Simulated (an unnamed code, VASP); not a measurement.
## One calculation of Cu, two programs

Contents of POSCAR:

```
Cu
1.0
   -1.4133402940      1.4133402940      1.3479902729
    1.4133402940     -1.4133402940      1.3479902729
    1.4133402940      1.4133402940     -1.3479902729
Cu
1
Direct
    0.0000000000      0.0000000000      0.0000000000
```

INCAR.step1

```
PREC = Accurate
ENCUT = 520
EDIFF = 1E-5
ISMEAR = -1
SIGMA = 0.05
LREAL = F
LASPH = T
NELM = 100
ALGO = Normal
ISIF = 2
LWAVE = T
NBANDS = 12
GGA = PE
```

File INCAR.step2:

```
PREC = Accurate
ENCUT = 520
EDIFF = 1E-6
ISMEAR = -1
SIGMA = 0.05
LREAL = F
LASPH = T
NELM = 100
ALGO = Normal
ISIF = 2
LWAVE = F
LCHARG = T
GGA = PE
LHFCALC = T
HFSCREEN = 0.2079
PRECFOCK = Normal
LELF = T
LVHAR = T
NBANDS = 12
ISTART = 1
```

KPOINTS

```
regular mesh
0
Gamma
  8 8 8
```

input

```
crystal:
  lattice:
    - [-1.413340294, 1.413340294, 1.3479902729]
    - [1.413340294, -1.413340294, 1.3479902729]
    - [1.413340294, 1.413340294, -1.3479902729]
  atoms:
    - { symbol: Cu, position: [0.0, 0.0, 0.0] }
hamiltonian:
  xc: hse06
  pseudopotentials: { kind: paw }
kpoints:
  mp_grid: { grid: [8, 8, 8] }
scf:
  occupations: { method: fermi_dirac, width: 0.05 }
output:
  forces: true
  stress: true
  eigenvalues: true
```

Alike in both runs: task single point; functional HSE06; k mesh 8 × 8 × 8; occupations fermi-dirac, width 0.05 eV; no spin polarisation.

|  | VASP | unnamed code |
| --- | --- | --- |
| version | VASP 6.6.1 | unnamed code |
| potentials or method | VASP PAW PBE potentials, release 64 (Cu) | unnamed-code PAW |
| plane-wave cutoff (eV) | 520 | 420 |
| valence electrons in the cell | 11 | 19 |

|  | VASP | unnamed code | unnamed code less VASP |
| --- | --- | --- | --- |
| gap on the k mesh at the Fermi level (eV) | none | none | - |
| pressure (GPa) | 19.1 | 18.9 | -0.24 |
| traceless stress, the component that is largest in VASP (GPa) | 0.12 | 0.16 | +0.032 |

A gap of «none» marks a metal or a gap that the smearing closes. The functional is the same, so the differences come from potentials, cutoffs and numerics. VASP's potentials hold 11 valence electrons a cell and the unnamed code's 19, so a difference there can come from the potentials and not from the codes.

The k mesh is coarse, so the values compare programs but aren't converged.

Run times:

- unnamed code: 17 s of wall time on 1 NVIDIA H100 GPU, with 2 threads of an AMD EPYC 7R13 (Zen 3).

Each run was timed once on a host shared with other jobs, which can slow it. A time includes anything else that the run computed. The unnamed code was a development build. These times show the scale of the cost.
